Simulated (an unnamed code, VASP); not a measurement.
# PbI2: VASP beside the unnamed code

The input INCAR:

```
ALGO = Normal
EDIFF = 1E-7
EDIFFG = -0.005
ENCUT = 500
GGA = PE
GGA_COMPAT = F
IBRION = 2
ISIF = 3
ISMEAR = 0
IVDW = 12
LASPH = T
LCHARG = F
LREAL = F
LWAVE = F
NELM = 120
NELMIN = 4
NSW = 100
PREC = Accurate
SIGMA = 0.02
```

KPOINTS

```
k-points
0
Gamma
  9 9 4
```

The input POSCAR:

```
PbI2
1.0
    4.4769786907      0.0000000000      0.0000000000
   -2.2384893454      3.8771772783      0.0000000000
    0.0000000000      0.0000000000      7.2222958124
Pb I
1 2
Direct
    0.0000000000      0.0000000000      0.0000000000
    0.3333333333      0.6666666667      0.2520000000
    0.6666666667      0.3333333333      0.7480000000
```

Input for the unnamed code:

```yaml
crystal:
  lattice:
    - [4.4769786907, 0.0, 0.0]
    - [-2.2384893454, 3.8771772783, 0.0]
    - [0.0, 0.0, 7.2222958124]
  atoms:
    - { symbol: Pb, position: [0.0, 0.0, 0.0] }
    - { symbol: I, position: [0.3333333333, 0.6666666667, 0.252] }
    - { symbol: I, position: [0.6666666667, 0.3333333333, 0.748] }
basis:
  ecutwfc: 420
kpoints:
  mp_grid: { grid: [9, 9, 4] }
hamiltonian:
  xc: pbe
  dispersion: d3bj
scf:
  occupations: { method: gaussian, width: 0.02 }
output:
  forces: true
  stress: true
  eigenvalues: true
relax:
  adjacent_minimum: "off"
  f_tol: 0.005
  max_steps: 80
  cell: { stress_tol: 0.05 }
```

Alike in both runs: task relaxation of cell and atoms; functional PBE; dispersion D3(BJ); k mesh 9 × 9 × 4; occupations gaussian, width 0.02 eV; no spin polarisation.

```csv
,VASP,unnamed code
version,VASP 6.6.1,unnamed code
potentials or method,"VASP PAW PBE potentials, release 64 (Pb_d, I)","scalar-relativistic, plane waves, PAW"
plane-wave cutoff (eV),500,420
valence electrons in the cell,28,48
```

|  | VASP | unnamed code | unnamed code less VASP |
| --- | --- | --- | --- |
| gap on the k mesh at the Fermi level, each at its own relaxed structure (eV) | 2.18 | 2.18 | 0.000 |
| relaxed volume (Å³/atom) | 41.82 | 41.76 | -0.059 |
| relaxed length of the cell vector where the two differ most in proportion (Å) | 4.556 | 4.553 | -0.0036 |

VASP's potentials hold 28 valence electrons a cell and the unnamed code's 48, so a difference there can come from the potentials and not from the codes.

Neither program's run includes spin-orbit coupling.

Wall times: PBE+D3(BJ) cell relaxation in the unnamed code, 24 s on 2 threads of Arm Neoverse V2. The times give a sense of scale, and aren't a controlled comparison. The hosts were shared, so the times are rough. The unnamed code was a development build.
